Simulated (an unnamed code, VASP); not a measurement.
# One calculation of As, two programs

The input POSCAR:

```
As
1.0
    3.6463993912      0.0000000000      0.0000000000
   -1.8231996956      3.1578745052      0.0000000000
    0.0000000000      0.0000000000     26.4156438000
As
2
Direct
    0.3333333333      0.6666666667      0.3209572418
    0.6666666667      0.3333333333      0.3721101708
```

The input INCAR.step1:

```
ALGO = Normal
DIPOL = 0.5 0.5 0.347
EDIFF = 1E-5
ENCUT = 520
GGA = PE
IDIPOL = 3
ISIF = 2
ISMEAR = 0
LASPH = True
LDIPOL = True
LREAL = False
LWAVE = True
NBANDS = 12
NELM = 80
PREC = Accurate
SIGMA = 0.01
```

INCAR.step2

```
ALGO = Normal
DIPOL = 0.5 0.5 0.347
EDIFF = 1E-7
ENCUT = 520
GGA = PE
HFSCREEN = 0.2079
IDIPOL = 3
ISIF = 2
ISMEAR = 0
ISTART = 1
LASPH = True
LCHARG = True
LDIPOL = True
LELF = True
LHFCALC = True
LREAL = False
LVACPOTAV = True
LVHAR = True
LWAVE = False
NBANDS = 12
NELM = 80
PREC = Accurate
PRECFOCK = Normal
SIGMA = 0.01
```

File KPOINTS:

```
k-points
0
Gamma
  6 6 1
```

Input for the unnamed code:

```yaml
crystal:
  lattice:
    - [3.6463993912, 0.0, 0.0]
    - [-1.8231996956, 3.1578745052, 0.0]
    - [0.0, 0.0, 26.4156438]
  atoms:
    - { symbol: As, position: [0.3333333333, 0.6666666667, 0.3209572418] }
    - { symbol: As, position: [0.6666666667, 0.3333333333, 0.3721101708] }
  periodic: [true, true, false]
kpoints:
  mp_grid: { grid: [6, 6, 1] }
  band_path:
    path:
      - [0.0, 0.0, 0.0]
      - [0.5, 0.0, 0.0]
      - [0.3333333333, 0.3333333333, 0.0]
      - [-0.125, 0.244792, 0.0]
      - [0.0, 0.307292, 0.0]
    npoints: 1
hamiltonian:
  xc: hse06
scf:
  occupations: { method: fixed }
  n_extra_bands: 4
output:
  forces: true
  stress: true
  eigenvalues: true
```

Change from the starting cell: hydrostatic strain +2.0%.

Alike in both runs: task single point; functional HSE06; k mesh 6 × 6 × 1; no spin polarisation.

|  | VASP | unnamed code |
| --- | --- | --- |
| version | VASP 6.6.1 | unnamed code |
| potentials or method | VASP PAW PBE potentials, release 64 (As) | plane waves, PAW |
| plane-wave cutoff (eV) | 520 | 420 |
| occupations | gaussian, width 0.01 eV | fixed |
| valence electrons in the cell | 10 | 30 |

The unnamed code gave:

```
gap on the k mesh at the Fermi level (eV) : 2.48
rms of the force components (eV/Å)        : 0.052
```

**Question.** Which values does VASP return?

**Answer.** gap on the k mesh at the Fermi level (eV): 2.49; rms of the force components (eV/Å): 0.051.

Atom by atom the forces differ by 0.002 eV/Å (rms over components). VASP's potentials hold 10 valence electrons a cell and the unnamed code's 30, so a difference there can come from the potentials and not from the codes. The unnamed code's warnings: stress exchange threshold loose, stress scf threshold loose.

Cost of the runs:

- unnamed code: 46 s of wall time on 1 NVIDIA H100 GPU, with 2 threads of an AMD EPYC 7R13 (Zen 3).

Each time is that of a single run on a host shared with other jobs, which can slow it. A time includes anything else that the run computed. The unnamed code was a development build. These times show the scale of the cost.
